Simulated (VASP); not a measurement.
Input of a VASP 6.6.1 run:

Contents of INCAR:

```
PREC = Accurate
ENCUT = 520
EDIFF = 1E-6
ISMEAR = -1
SIGMA = 0.01
LREAL = F
LASPH = T
NELM = 120
ALGO = Normal
ISIF = 2
LWAVE = F
LCHARG = T
GGA = PS
LELF = T
LVHAR = T
NBANDS = 127
NELECT = 216.0
GGA_COMPAT = F
```

The input KPOINTS:

```
Automatic mesh
0
Gamma
  2 2 2
  0.5 0.5 0.5
```

POSCAR

```
Ta8O21
1.0
    0.0000000000     11.9846651800      3.5696847700
    5.7020527300      0.0000000000      3.5696847700
    5.7020527300     11.9846651800      0.0000000000
Ta O
8 21
Direct
    0.0944992500      0.3964691400      0.7578764500
    0.6026302300      0.9054173100      0.2492696900
    0.4007161500      0.1065606400      0.7372721400
    0.8936053700      0.5997138100      0.2441263800
    0.2217103900      0.2193746700      0.4211447200
    0.7783188000      0.7753877900      0.8650963600
    0.2593509800      0.2476879300      0.0980892300
    0.7533901700      0.7415124500      0.6041511600
    0.3111095300      0.6886689400      0.5664363200
    0.8508319400      0.1479873800      0.0620949800
    0.1792329700      0.8212956500      0.9266906500
    0.7062339700      0.2936123600      0.4161997000
    0.4608750500      0.5407923900      0.1627275900
    0.8827297600      0.1162116700      0.7146929900
    0.0714406600      0.9295890000      0.3061929700
    0.5805966300      0.4199534700      0.8071375400
    0.4729991200      0.1264612500      0.2785183800
    0.8728963000      0.5274970200      0.8819269500
    0.1019409800      0.4295866400      0.1573497600
    0.5701292900      0.8978915500      0.6896224600
    0.1708908100      0.3039225700      0.5920106600
    0.7003953800      0.8306126500      0.0637272400
    0.3278332200      0.1833485100      0.9064504600
    0.8159668400      0.6717913200      0.4180802900
    0.2816658600      0.2761199900      0.7201380200
    0.7238808500      0.7173339700      0.2776219000
    0.2324325700      0.2604995100      0.2574544800
    0.7410464800      0.7669512900      0.7491114900
    0.1111800200      0.8869692100      0.5480697700
```

Potentials or basis: VASP PAW PBE potentials, release 64 (Ta_pv, O).

Launch:

```console
$ cat potpaw_PBE.64/Ta_pv/POTCAR potpaw_PBE.64/O/POTCAR > POTCAR
$ mpirun -np 1 vasp_std > vasp.out
```

What does it give for the largest force?

0.220 eV/Å.

Forces on the atoms (eV/Å):
```
Ta   0.031  0.115  0.013
Ta  -0.033  0.122  0.050
Ta  -0.140 -0.029 -0.014
Ta  -0.136 -0.044 -0.015
Ta  -0.019 -0.100  0.069
Ta   0.037 -0.018 -0.041
Ta  -0.133  0.062 -0.029
Ta  -0.135  0.056 -0.015
O    0.071 -0.007  0.003
O    0.053  0.072 -0.002
O   -0.078 -0.024 -0.009
O   -0.108  0.009  0.007
O    0.019  0.016 -0.048
O    0.219 -0.011 -0.013
O   -0.086  0.016  0.003
O   -0.099  0.022  0.000
O    0.110  0.063  0.048
O    0.078 -0.033 -0.056
O    0.126 -0.132  0.016
O    0.128 -0.137  0.006
O   -0.167 -0.091 -0.001
O   -0.141 -0.121 -0.058
O    0.159  0.118  0.016
O    0.157  0.120  0.016
O    0.049 -0.089  0.017
O    0.062 -0.079 -0.012
O    0.044  0.071 -0.002
O    0.043  0.069  0.004
O   -0.110 -0.015  0.046
```

Caveat: the cell carries a net charge on a neutralising background, which shifts energy and pressure; the PAW data sets were made with another functional, which shifts forces and pressure a little.

Run time: the PBEsol single point behind this (29 atoms in its input) took 91 min (wall time) on one MPI rank of AMD EPYC 7R13. The host was shared, so the time is rough.
